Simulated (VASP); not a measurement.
Runs of VASP 6.6.1 on CsPbCl3. The structure is that of space group P4/mmm (No. 123), or close to it. The cells are those of the table. 

```csv
cell,gap on the mesh (eV),pressure (GPa)
"a = 5.917, b = 5.917, c = 5.029 Å, 5 atoms",0.96,(b)
"a = 4.896, b = 4.896, c = 7.345 Å, 5 atoms",none,8.4
"a = 4.994, b = 4.994, c = 7.061 Å, 5 atoms",none,6.2
"a = 5.275, b = 5.275, c = 6.329 Å, 5 atoms",0.67,(c)
"a = 6.292, b = 6.292, c = 4.448 Å, 5 atoms",none,7.3
"a = 6.470, b = 6.470, c = 4.206 Å, 5 atoms",none,(a)
```

Alike in all rows: task single point; level PBEsol; potentials or basis VASP PAW PBE potentials, release 64 (Cs_sv, Pb_d, Cl); no spin polarisation; k mesh 6 × 6 × 6; cutoff (eV) 520; smearing gaussian 0.05 eV.

Task: Estimate the missing entries.

Result: (a) 11.6; (b) 1.9; (c) 2.0.

Caveats: the PAW data sets were made with another functional, which shifts forces and pressure a little; spin-orbit coupling is left out, which moves the levels of the heavy elements; the stress differs along the axes, from -2 to 10 GPa (at least some runs); the stress differs along the axes, from -3 to 14 GPa (at least some runs); the stress differs along the axes, from -3 to 11 GPa (at least some runs); the stress differs along the axes, from -3 to 5 GPa (at least some runs); the stress differs along the axes, from -4 to 29 GPa (at least some runs).

A k mesh can miss the band edges, and the runs leave out spin-orbit coupling on Cs, Pb.

A gap of «none» marks levels without a gap at the run's occupations.

Time and hardware: 6 timed runs behind this (PBEsol single point; inputs of 5 atoms) took 76 to 92 s of wall time each (median 86 s), on one MPI rank of Intel Xeon 6975P-C (Granite Rapids). Launch command: `mpirun -np 1 vasp_std > vasp.out`. The hosts were shared, so the times are rough.
